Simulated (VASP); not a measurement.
# NaAl2O3 in VASP: further runs, part 2 of 2

VASP 6.6.1. The steps go on from the part before.

## Step 3: Single point, PBE

Contents of INCAR:

```
SYSTEM = NaAl2O3
PREC = Accurate
ENCUT = 600
EDIFF = 1E-6
ISMEAR = 0
SIGMA = 0.2
LREAL = .False.
LASPH = .True.
NELM = 120
ALGO = Normal
ISIF = 2
LWAVE = .False.
LCHARG = .False.
GGA = PE
NBANDS = 43
GGA_COMPAT = .False.
```

Contents of KPOINTS:

```
regular mesh
0
Gamma
  6 4 4
  0 0 0
```

Contents of POSCAR:

```
NaAl2O3
1.0
    0.3709478898      0.0000000000     -3.6131874692
    2.6885797514      4.6761705924      0.2460774224
    8.0657392542     -4.6761705924      0.7382322672
Na Al O
2 4 6
Direct
    0.6909402128      0.3022196866      0.3022196866
    0.6909402128      0.8022196865      0.8022196866
    0.1908822447      0.8022617153      0.4689222778
    0.1908822447      0.3022617153      0.9689222778
    0.1908822447      0.8022525590      0.1355919965
    0.1908822447      0.3022525590      0.6355919966
    0.1888411171      0.9460049444      0.3022626358
    0.1888411171      0.4460049443      0.8022626358
    0.1888411171      0.4803914816      0.1241337901
    0.1888411171      0.9803914816      0.6241337901
    0.1951510334      0.4803939032      0.4803939032
    0.1951510334      0.9803939031      0.9803939032
```

Potentials or basis: VASP PAW PBE potentials, release 64 (Na_pv, Al, O).

Started as:

```
$ cat potpaw_PBE.64/Na_pv/POTCAR potpaw_PBE.64/Al/POTCAR potpaw_PBE.64/O/POTCAR > POTCAR
$ mpirun -np 1 vasp_std > vasp.out
```

Wall time 9.6 min (1 thread of Oxide Virtual Turin-like, shared host); peak memory 0.54 GiB.

Results (log left out):

```yaml
Free_energy: -73.4054 eV
Pressure: -0.2 GPa
Band_gap_on_the_k_mesh: zero (bands 31 and 32 overlap by 2.29 eV)
```

Forces in eV/Å, atoms in the order of the input:
```
Na   0.000  0.000  0.000
Na   0.000  0.000  0.000
Al  -0.002  0.001 -0.001
Al  -0.002  0.001 -0.001
Al   0.001 -0.002  0.000
Al   0.001 -0.002  0.000
O    0.000  0.000 -0.001
O    0.000  0.000 -0.001
O   -0.001  0.001 -0.001
O   -0.001  0.001 -0.001
O    0.001  0.000  0.002
O    0.001  0.000  0.002
```

Stress tensor (GPa, compression positive):
```
-0.07  0.00  0.08
 0.00 -0.06  0.00
 0.08  0.00 -0.41
```

Levels at points of the mesh, in eV from the Fermi level:
```tsv
k point	band 28	band 29	band 30	band 31	band 32	band 33	band 34	band 35
(0.00, 0.00, 0.00)	-4.71	-4.66	-4.66	-2.37	-0.66	0.33	2.34	2.93
(0.50, 0.00, 0.00)	-5.20	-5.20	-4.94	0.54	0.58	1.06	1.53	1.80
(0.00, 0.50, 0.00)	-4.95	-4.73	-4.73	-0.77	-0.77	0.50	0.50	2.58
(0.50, 0.50, 0.00)	-5.14	-5.04	-5.04	0.63	0.63	1.03	1.03	3.52
(0.00, 0.00, 0.50)	-4.77	-4.69	-4.69	-1.66	-1.66	1.49	1.49	3.63
(0.50, 0.00, 0.50)	-5.33	-5.17	-5.17	0.50	0.50	1.32	1.32	2.53
(0.00, 0.50, 0.50)	-4.98	-4.71	-4.71	-0.66	-0.66	0.33	0.33	2.93
(0.50, 0.50, 0.50)	-5.33	-4.94	-4.94	0.58	0.58	1.06	1.06	3.54
```

## Step 4: Single point, PBE (16.20 Å³/atom)

This run uses another cell than the first one, of 16.20 Å³/atom.

Contents of INCAR:

```
SYSTEM = NaAl2O3
PREC = Accurate
ENCUT = 600
EDIFF = 1E-6
ISMEAR = 0
SIGMA = 0.1
LREAL = .FALSE.
LASPH = .TRUE.
NELM = 120
ALGO = Normal
ISIF = 2
LWAVE = .FALSE.
LCHARG = .FALSE.
GGA = PE
NBANDS = 24
GGA_COMPAT = .FALSE.
```

Contents of KPOINTS:

```
regular mesh
0
G
  8 8 8
  0 0 0
```

Contents of POSCAR:

```
NaAl2O3
1.0
    2.7123230223     -4.7184903704      0.2551411889
    2.7123230223      4.7184903704      0.2551411889
   -0.3757123413      0.0000000000      3.7624131114
Na Al O
1 2 3
Direct
    0.6045044112      0.6045044112      0.3090868557
    0.9378373868      0.2711767158      0.8090754239
    0.2711767158      0.9378373868      0.8090754239
    0.6045071340      0.2421832966      0.8104346165
    0.2421832966      0.6045071340      0.8104346165
    0.9668396358      0.9668396358      0.8063550937
```

Started as:

```
$ cat potpaw_PBE.64/Na_pv/POTCAR potpaw_PBE.64/Al/POTCAR potpaw_PBE.64/O/POTCAR > POTCAR
$ mpirun -np 1 vasp_std > vasp.out
```

It took 8 min on 1 thread of Oxide Virtual Turin-like, shared host; peak memory 0.47 GiB.

The run converged. Its results:

```yaml
Free_energy: -36.6744 eV
Pressure: -1.5 GPa
Largest_force: 0.003 eV/Å
Band_gap_on_the_k_mesh: zero (an odd number of electrons rules out a gap without spin polarisation)
```

Forces on the atoms (eV/Å):
```
Na   0.000  0.000  0.000
Al   0.000  0.000  0.000
Al   0.000  0.000  0.000
O    0.001  0.002  0.000
O    0.001 -0.002  0.000
O   -0.003  0.000 -0.001
```

Stress tensor (GPa, compression positive):
```
-1.47  0.00  0.02
 0.00 -1.47  0.00
 0.02  0.00 -1.59
```

Levels at points of the mesh, in eV from the Fermi level:
```
           k point  band 11  band 12  band 13  band 14  band 15  band 16  band 17  band 18  band 19  band 20
(0.00, 0.00, 0.00)    -5.56    -5.17    -5.17    -4.62    -4.62    -2.27     2.49     4.45     4.45     5.17
(0.50, 0.00, 0.00)    -5.31    -5.22    -4.97    -4.86    -4.68    -0.59     0.40     2.91     3.79     5.36
(0.50, 0.50, 0.00)    -5.31    -5.22    -4.97    -4.86    -4.68    -0.59     0.40     2.91     3.79     5.36
(0.00, 0.00, 0.50)    -5.37    -5.17    -5.17    -5.12    -5.12     0.74     1.50     1.58     4.09     4.09
(0.50, 0.00, 0.50)    -5.99    -5.91    -5.29    -5.23    -4.81     0.76     1.16     3.32     3.45     4.38
(0.50, 0.50, 0.50)    -5.99    -5.91    -5.29    -5.23    -4.81     0.76     1.16     3.33     3.45     4.38
```

Caveat: an odd number of electrons without spin polarisation forces a metal; a magnetic or distorted state may lie lower.

## Step 5: Single point, PBE (16.81 Å³/atom)

This run uses another cell than the first one, of 16.81 Å³/atom.

Contents of INCAR:

```
SYSTEM = NaAl2O3
ALGO = Normal ; EDIFF = 1E-6
ENCUT = 600 ; GGA = PE
GGA_COMPAT = .False. ; ISIF = 2
ISMEAR = 0 ; LASPH = .True.
LCHARG = .False. ; LREAL = .False.
LWAVE = .False. ; NBANDS = 24
NELM = 120 ; PREC = Accurate
SIGMA = 0.1
```

Contents of KPOINTS:

```
k-points
0
Gamma
  8 8 8
  0 0 0
```

Contents of POSCAR:

```
NaAl2O3
1.0
    2.7257147877     -4.7417928850      0.2564696023
    2.7257147877      4.7417928850      0.2564696023
   -0.3854839012      0.0000000000      3.8661604344
Na Al O
1 2 3
Direct
    0.6045012798      0.6045012798      0.3090917755
    0.9378408800      0.2711752288      0.8090742906
    0.2711752288      0.9378408800      0.8090742906
    0.6045103746      0.2385340833      0.8106715815
    0.2385340833      0.6045103746      0.8106715815
    0.9704867336      0.9704867336      0.8058785104
```

Started as:

```
$ cat potpaw_PBE.64/Na_pv/POTCAR potpaw_PBE.64/Al/POTCAR potpaw_PBE.64/O/POTCAR > POTCAR
$ mpirun -np 1 vasp_std > vasp.out
```

Run time: 10 min. Hardware: 1 thread of Oxide Virtual Turin-like, shared host; peak memory 0.48 GiB.

Results (log left out):

| Property | Result |
| --- | --- |
| Free energy | -36.6362 eV |
| Pressure | -2.1 GPa |
| Largest force | 0.005 eV/Å |
| Band gap on the k mesh | zero (an odd number of electrons rules out a gap without spin polarisation) |

Forces in eV/Å, atoms in the order of the input:
```
Na   0.000  0.000  0.001
Al   0.000  0.000  0.000
Al   0.000  0.000  0.000
O   -0.002 -0.004  0.000
O   -0.002  0.004  0.000
O    0.004  0.000  0.000
```

Stress tensor (GPa, compression positive):
```
-2.09  0.00  0.01
 0.00 -2.09  0.00
 0.01  0.00 -2.21
```

Levels at points of the mesh, in eV from the Fermi level:
```csv
k point,band 13,band 14,band 15,band 16,band 17,band 18
"(0.00, 0.00, 0.00)",-5.13,-4.62,-4.62,-2.23,2.58,4.45
"(0.50, 0.00, 0.00)",-4.98,-4.79,-4.68,-0.56,0.42,2.88
"(0.50, 0.50, 0.00)",-4.98,-4.79,-4.68,-0.56,0.42,2.88
"(0.00, 0.00, 0.50)",-5.09,-5.08,-5.08,0.86,1.43,1.44
"(0.50, 0.00, 0.50)",-5.20,-5.19,-4.75,0.86,1.19,3.15
"(0.50, 0.50, 0.50)",-5.21,-5.19,-4.75,0.86,1.19,3.16
```

Caveat: an odd number of electrons without spin polarisation forces a metal; a magnetic or distorted state may lie lower.

## Step 6: Summary

```csv
task,cell,k mesh,smearing,gap on the mesh (eV),pressure (GPa)
relaxation of cell and atoms,"relaxed from a = 3.639, b = 3.639, c = 7.440 Å, angles 90.0, 90.0, 120.0°, 6 atoms, atomic positions A",5 × 5 × 2,gaussian 0.2 eV,none,0.1
single point,"a = 3.632, b = 5.400, c = 9.352 Å, angles 90.0, 89.5, 89.7°, 12 atoms, atomic positions B",6 × 4 × 4,gaussian 0.2 eV,none,-0.2
single point,"a = 5.448, b = 5.448, c = 3.781 Å, angles 90.2, 90.2, 120.0°, 6 atoms, atomic positions C",8 × 8 × 8,gaussian 0.1 eV,none,-1.5
single point,"a = 5.475, b = 5.475, c = 3.885 Å, angles 90.2, 90.2, 120.0°, 6 atoms, atomic positions D",8 × 8 × 8,gaussian 0.1 eV,none,-2.1
```

Alike in all rows: level PBE; potentials or basis VASP PAW PBE potentials, release 64 (Na_pv, Al, O); no spin polarisation; cutoff (eV) 600.

Caveats: some runs use coarse meshes; an odd number of electrons without spin polarisation forces a metal (at least some runs); a magnetic or distorted state may lie lower (at least some runs); the volume moved by over 15 % at a fixed basis, so the end points are rough (at least some runs).

Absolute energies hang on the potentials; compare differences alone.
